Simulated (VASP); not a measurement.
# Li2S (Fm-3m) in VASP: further runs, part 2 of 2

VASP 6.6.1. The steps go on from the part before.

## (4) Elastic constants, PBEsol

This run uses another cell than the first one, of 14.73 Å³/atom.

Contents of INCAR:

```
ALGO = Normal
EDIFF = 1E-8
ENCUT = 750
GGA = PS
GGA_COMPAT = F
IBRION = 6
ISIF = 3
ISMEAR = 0
LASPH = T
LCHARG = T
LREAL = F
LWAVE = F
NBANDS = 13
NELM = 120
NFREE = 2
NSW = 1
POTIM = 0.015
PREC = Accurate
SIGMA = 0.01
```

Contents of KPOINTS:

```
k-points
0
Gamma
  8 8 8
```

Contents of POSCAR:

```
Li2S
1.0
    0.0000000000      2.8058786473      2.8058786473
    2.8058786473      0.0000000000      2.8058786473
    2.8058786473      2.8058786473      0.0000000000
Li S
2 1
Direct
    0.2500000000      0.2500000000      0.2500000000
    0.7500000000      0.7500000000      0.7500000000
    0.0000000000      0.0000000000      0.0000000000
```

Potentials or basis: VASP PAW PBE potentials, release 64 (Li_sv, S).

Run with:

```sh
$ cat potpaw_PBE.64/Li_sv/POTCAR potpaw_PBE.64/S/POTCAR > POTCAR
$ mpirun -np 1 vasp_std > vasp.out
```

OUTCAR:

```text
EDIFF = 1E-8
   ENCUT = 750
   GGA = PS
   IBRION = 6
   ISIF = 3
   ISMEAR = 0
   LASPH = T
   LREAL = F
   NELM = 120
   NFREE = 2
   NSW = 1
   POTIM = 0.015
   PREC = Accurate

 ion  position               nearest neighbor table
   1  0.250  0.250  0.250-   3 2.43   3 2.43   3 2.43   3 2.43
   2  0.750  0.750  0.750-   3 2.43   3 2.43   3 2.43   3 2.43
   3  0.000  0.000  0.000-   2 2.43   2 2.43   2 2.43   1 2.43   2 2.43   1 2.43   1 2.43   1 2.43

  LATTYP: Found a face centered cubic cell.
 ALAT       =     5.6117572946

  Lattice vectors:

 A1 = (   0.0000000000,   2.8058786473,   2.8058786473)
 A2 = (   2.8058786473,   0.0000000000,   2.8058786473)
 A3 = (   2.8058786473,   2.8058786473,   0.0000000000)

Analysis of symmetry for initial positions (statically):
=====================================================================
 Subroutine PRICEL returns:
 Original cell was already a primitive cell.

 Routine SETGRP: Setting up the symmetry group for a
 face centered cubic supercell.

 Subroutine GETGRP returns: Found 48 space group operations
 (whereof 48 operations were pure point group operations)
 out of a pool of 48 trial point group operations.

The static configuration has the point symmetry O_h .

Analysis of symmetry for dynamics (positions and initial velocities):
=====================================================================
 Subroutine PRICEL returns:
 Original cell was already a primitive cell.

 Routine SETGRP: Setting up the symmetry group for a
 face centered cubic supercell.

 Subroutine GETGRP returns: Found 48 space group operations
 (whereof 48 operations were pure point group operations)
 out of a pool of 48 trial point group operations.

The dynamic configuration has the point symmetry O_h .

 Subroutine INISYM returns: Found 48 space group operations
 (whereof 48 operations are pure point group operations),
 and found     1 'primitive' translations

----------------------------------------------------------------------------------------

                                     Primitive cell

  volume of cell :      44.1811

  direct lattice vectors                    reciprocal lattice vectors
     0.000000000  2.805878647  2.805878647    -0.178197300  0.178197300  0.178197300
     2.805878647  0.000000000  2.805878647     0.178197300 -0.178197300  0.178197300
     2.805878647  2.805878647  0.000000000     0.178197300  0.178197300 -0.178197300

  length of vectors
     3.968111637  3.968111637  3.968111637     0.308646778  0.308646778  0.308646778

  position of ions in fractional coordinates (direct lattice)
     0.250000000  0.250000000  0.250000000
     0.750000000  0.750000000  0.750000000
     0.000000000  0.000000000  0.000000000

  ion indices of the primitive-cell ions
   primitive index   ion index
                 1           1
                 2           2
                 3           3
[... 314 lines left out ...]
  free energy    TOTEN  =       -12.37259946 eV

  energy without entropy =      -12.37259946  energy(sigma->0) =      -12.37259946

 E-fermi :   1.7945     XC(G=0):  -8.8143

 val. band max:        1.7001157129   @ k =   0.0000   0.0000   0.0000
 cond. band min:       4.8859749537   @ k =   0.5000   0.5000   0.0000
 fundamental gap:      3.1858592408
 Fermi energy:         1.7945221307

 k-point     1 :       0.0000    0.0000    0.0000
  band No.  band energies     occupation
      1     -41.7108      2.00000
      2     -41.6562      2.00000
      3      -9.4461      2.00000
      4       1.6994      2.00000
      5       1.6994      2.00000
      6       1.7001      2.00000
      7       6.0343      0.00000
      8       7.8659      0.00000
      9       7.8662      0.00000
     10       7.8662      0.00000
     11      12.9517      0.00000
     12      12.9534      0.00000
     13      14.1976      0.00000
[... 354 lines left out ...]
  band No.  band energies     occupation
      1     -41.6821      2.00000
      2     -41.6820      2.00000
      3      -8.8949      2.00000
      4      -1.0670      2.00000
      5       0.3674      2.00000
      6       0.7176      2.00000
      7       7.4805      0.00000
      8       8.3898      0.00000
      9      10.1351      0.00000
     10      10.8023      0.00000
     11      12.1742      0.00000
     12      13.5284      0.00000
     13      15.3268      0.00000

 [... further k-points ...]

------------------------ aborting loop because EDIFF is reached ----------------------------------------

  FORCE on cell =-STRESS in cart. coord.  units (eV):
  Direction    XX          YY          ZZ          XY          YZ          ZX
  --------------------------------------------------------------------------------------
  -------------------------------------------------------------------------------------
  Total        0.2756740      0.2771310      0.2771310      0.0000000      0.0000000      0.0000000
  in kB        9.9969997     10.0498368     10.0498368      0.0000000      0.0000000      0.0000000
  external PRESSURE =      10.0322245 kB  Pullay stress =       0.0000000 kB
[... 18 lines left out ...]
  FREE ENERGIE OF THE ION-ELECTRON SYSTEM (eV)
  ---------------------------------------------------
  free  energy   TOTEN  =       -12.3725994566 eV

  energy  without entropy=      -12.3725994566  energy(sigma->0) =      -12.37259946

 INTERNAL STRAIN TENSORS FROM STRAINED CELLS
 ============================================

 INTERNAL STRAIN TENSOR FOR ION    1 for displacements in x,y,z  (eV/Angst):
          X           Y           Z          XY          YZ          ZX
  --------------------------------------------------------------------------------
  x    -0.00000     0.00000     0.00000     0.00000    -1.65496     0.00000
  y    -0.00000    -0.00000     0.00000     0.00000    -0.00000    -1.65507
  z    -0.00000     0.00000     0.00000    -1.65520    -0.00000     0.00000

 INTERNAL STRAIN TENSORS FROM DISPLACED ATOMS
 ============================================

 INTERNAL STRAIN TENSOR FOR ION    1 for displacements in x,y,z  (eV/Angst):
          X           Y           Z          XY          YZ          ZX
  --------------------------------------------------------------------------------
  x    -0.00000    -0.00000    -0.00000     0.00000    -1.65439     0.00000
  y    -0.00000     0.00000    -0.00000     0.00000     0.00000    -1.65439
  z    -0.00000    -0.00000    -0.00000    -1.65439     0.00000     0.00000

 INTERNAL STRAIN TENSOR FOR ION    3 for displacements in x,y,z  (eV/Angst):
          X           Y           Z          XY          YZ          ZX
  --------------------------------------------------------------------------------
  x     0.00000     0.00000     0.00000     0.00000     0.00000     0.00000
  y     0.00000     0.00000     0.00000     0.00000     0.00000     0.00000
  z     0.00000     0.00000     0.00000     0.00000     0.00000     0.00000

 Eigenvectors and eigenvalues of the dynamical matrix
 ----------------------------------------------------

   1 f  =   11.852799 THz    74.473331 2PiTHz  395.366811 cm-1    49.019215 meV
             X         Y         Z           dx          dy          dz
      1.402939  1.402939  1.402939     0.312915    0.465021    0.431091
      4.208818  4.208818  4.208818    -0.312915   -0.465021   -0.431091
      0.000000  0.000000  0.000000     0.000000   -0.000000    0.000000
[... 43 lines left out ...]
   9 f/i=    0.004308 THz     0.027070 2PiTHz    0.143709 cm-1     0.017818 meV
             X         Y         Z           dx          dy          dz
      1.402939  1.402939  1.402939     0.389729   -0.019896    0.003393
      4.208818  4.208818  4.208818     0.389729   -0.019896    0.003393
      0.000000  0.000000  0.000000     0.832796   -0.042515    0.007249

--------------------------------------------------------------------------------------------------------

 ELASTIC MODULI CONTR FROM IONIC RELAXATION (kBar)
 Direction    XX          YY          ZZ          XY          YZ          ZX
 --------------------------------------------------------------------------------
 XX          -0.0000     -0.0000     -0.0000     -0.0000     -0.0000     -0.0000
 YY          -0.0000     -0.0000     -0.0000     -0.0000     -0.0000      0.0000
 ZZ          -0.0000     -0.0000     -0.0000     -0.0000     -0.0000     -0.0000
 XY          -0.0000     -0.0000     -0.0000    -49.2631     -0.0000     -0.0000
 YZ          -0.0000     -0.0000     -0.0000     -0.0000    -49.2631      0.0000
 ZX          -0.0000      0.0000     -0.0000     -0.0000      0.0000    -49.2631
 --------------------------------------------------------------------------------

 TOTAL ELASTIC MODULI (kBar)
 Direction    XX          YY          ZZ          XY          YZ          ZX
 --------------------------------------------------------------------------------
 XX         905.8244    233.3802    233.3802     -0.0000      0.0000     -0.0000
 YY         233.3802    905.8244    233.3802     -0.0000     -0.0000      0.0000
 ZZ         233.3802    233.3802    905.8244      0.0000      0.0000     -0.0000
 XY          -0.0000     -0.0000      0.0000    364.1303     -0.0000     -0.0000
 YZ           0.0000     -0.0000      0.0000     -0.0000    364.1303      0.0000
 ZX          -0.0000      0.0000     -0.0000     -0.0000      0.0000    364.1303
 --------------------------------------------------------------------------------
```

stdout:

```text
POSCAR found type information on POSCAR LiS
 POSCAR found :  2 types and       3 ions
 scaLAPACK will be used
 -----------------------------------------------------------------------------
|                                                                             |
|                                                                             |
|     You enforced a specific xc type in the INCAR file but a different       |
|     I HOPE YOU KNOW WHAT YOU ARE DOING!                                     |
[... 32 lines left out ...]
 Finite differences progress:
 bond charge predicted
 Finite differences progress:
 bond charge predicted
 Finite differences progress:
 bond charge predicted
 Finite differences progress:
 bond charge predicted
 Finite differences progress:
 bond charge predicted
 Finite differences progress:
 bond charge predicted
 Finite differences progress:
```

Wall time 23 min (1 thread of Intel Xeon Platinum 8259CL at 2.50GHz (Skylake/Cascade Lake), shared host); peak memory 0.37 GiB.

Results:

- Elastic constants C11, C12, C44: 92, 24, 36 GPa
- Voigt bulk modulus: 47 GPa
- Highest phonon frequency at Γ, LO-TO splitting left out: 395 cm⁻¹

Phonon frequencies in cm⁻¹ (negative: imaginary):
```csv
q point,frequencies
"(0.000, 0.000, 0.000)",0 0 0 350 350 350 395 395 395
```

Elastic tensor in Voigt notation (GPa, in the Cartesian axes of the cell as first typed):
```
92 24 24  0  0  0
24 92 24  0  0  0
24 24 92  0  0  0
 0  0  0 36  0  0
 0  0  0  0 36  0
 0  0  0  0  0 36
```

Clamped-ion elastic tensor (GPa):
```
92 24 24  0  0  0
24 92 24  0  0  0
24 24 92  0  0  0
 0  0  0 41  0  0
 0  0  0  0 41  0
 0  0  0  0  0 41
```

Note on the elastic constants: the cell is under a pressure of 1.0 GPa, the mean of the first three numbers on OUTCAR's first "in kB" line. That line isn't among those quoted here. VASP's IBRION = 6 tables leave the pressure out of the nine constants of the upper-left block (C11, C12, …, C33). This is a convention, and it matters only for a stressed cell: the moduli and the test of stability need the slopes of stress against strain, which include it. So 1.0 GPa was added to those nine, and the others, such as C44, are unchanged. That makes C11 92 GPa in place of 91, and the Voigt bulk modulus 47 GPa in place of 46. The table in the OUTCAR excerpt is as VASP printed it.

Caveat: the PAW data sets were made with another functional, which shifts forces and pressure a little.
